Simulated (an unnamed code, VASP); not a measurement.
## One calculation of Cu5Mo, two programs

```
Cu Mo
1.0
     4.27414    0.00000    0.00000
    -2.13707    3.70151    0.00000
     0.00000    0.00000    6.23393
Cu Mo
5 1
Direct
  0.33333 0.66667 0.28832
  0.33333 0.66667 0.71168
  0.66667 0.33333 0.71168
  0.66667 0.33333 0.28832
  0.00000 0.00000 0.00000
  0.00000 0.00000 0.50000
```

Alike in both runs: task relaxation of cell and atoms; functional PBE; k mesh 6 × 6 × 4; occupations gaussian, width 0.1 eV; no spin polarisation.

|  | VASP | unnamed code |
| --- | --- | --- |
| version | VASP 6.6.1 | unnamed code |
| potentials or method | VASP PAW PBE potentials, release 64 (Cu, Mo_sv), cutoff 600 eV | scalar-relativistic, plane waves, PAW |
| valence electrons in the cell | 69 | 109 |

The unnamed code gave:

```
gap on the k mesh at the Fermi level, each at its own relaxed structure (eV) : none
relaxed volume (Å³/atom)                                                     : 12.82
relaxed cell length with the largest relative difference (Å)                 : 5.138
```

Task: Which values does VASP return?

Result: gap on the k mesh at the Fermi level, each at its own relaxed structure (eV): none; relaxed volume (Å³/atom): 12.90; relaxed cell length with the largest relative difference (Å): 5.150.

A gap of «none» marks a metal or a gap that the smearing closes. VASP's potentials hold 69 valence electrons a cell and the unnamed code's 109, so a difference there can come from the potentials and not from the codes.

Noted on VASP's run: the volume moved by over 15 %.

Run times:

|  | VASP | unnamed code |
| --- | --- | --- |
| wall time | not given | 91 s |
| run on | 1 core | 1 thread |
| processor | Intel Xeon 6975P-C (Granite Rapids) | Arm Neoverse V2 |
| launch command | `mpirun -np 1 vasp_std > vasp.out` | `dft run input.yaml --threads 1 --pin off --max-ram 2560MiB --backend cpu --events-out ev --progress --plain --runs-dir out` |

Each run was timed once on a shared host, so it is rough. The unnamed code's time covers its whole relaxation, of 8 steps. The unnamed code was a development build. These times show the scale of the cost.
